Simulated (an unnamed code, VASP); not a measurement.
# Hg2F: VASP beside the unnamed code

```
Hg F
1.0
     5.15429    0.00000    0.00000
     0.00000    5.15429    0.00000
     0.00000    0.00000    6.27787
Hg F
4 2
Direct
  0.31229 0.31229 0.00000
  0.18771 0.81229 0.50000
  0.68771 0.68771 0.00000
  0.81229 0.18771 0.50000
  0.00000 0.00000 0.00000
  0.50000 0.50000 0.50000
```

Alike in both runs: functional PBE; k mesh 4 × 4 × 4; occupations gaussian, width 0.1 eV; no spin polarisation.

The unnamed code relaxed the structure, and its values are those at the end. VASP's run is a single point on that final structure, the one shown.

```csv
,VASP,unnamed code
version,VASP 6.6.1,unnamed code
potentials or method,"VASP PAW PBE potentials, release 64 (Hg_sv_GW, F)","scalar-relativistic, plane waves, PAW"
plane-wave cutoff (eV),700,420
valence electrons in the cell,94,94
```

The unnamed code gave:

```
gap on the k mesh at the Fermi level (eV) : none
pressure (GPa)                            : 0.3
rms of the force components (eV/Å)        : 0.019
```

**Question.** Estimate VASP's values.

**Answer.** gap on the k mesh at the Fermi level (eV): none; pressure (GPa): 0.1; rms of the force components (eV/Å): 0.021.

A gap of «none» marks a metal or a gap that the smearing closes.

Spin-orbit coupling is off throughout.

Time and hardware:

|  | VASP | unnamed code |
| --- | --- | --- |
| wall time | not given | 213 s |
| run on | 1 core | 1 thread |
| processor | Intel Xeon 6975P-C (Granite Rapids) | Arm Neoverse V2 |
| launch command | `mpirun -np 1 vasp_std > vasp.out` | `dft run input.yaml --threads 1 --pin off --max-ram 2560MiB --backend cpu --events-out ev --progress --plain --runs-dir out` |

Each run was timed once on a host shared with other jobs, which can slow it. The unnamed code's time covers its whole relaxation, of 26 steps. The unnamed code was a development build.
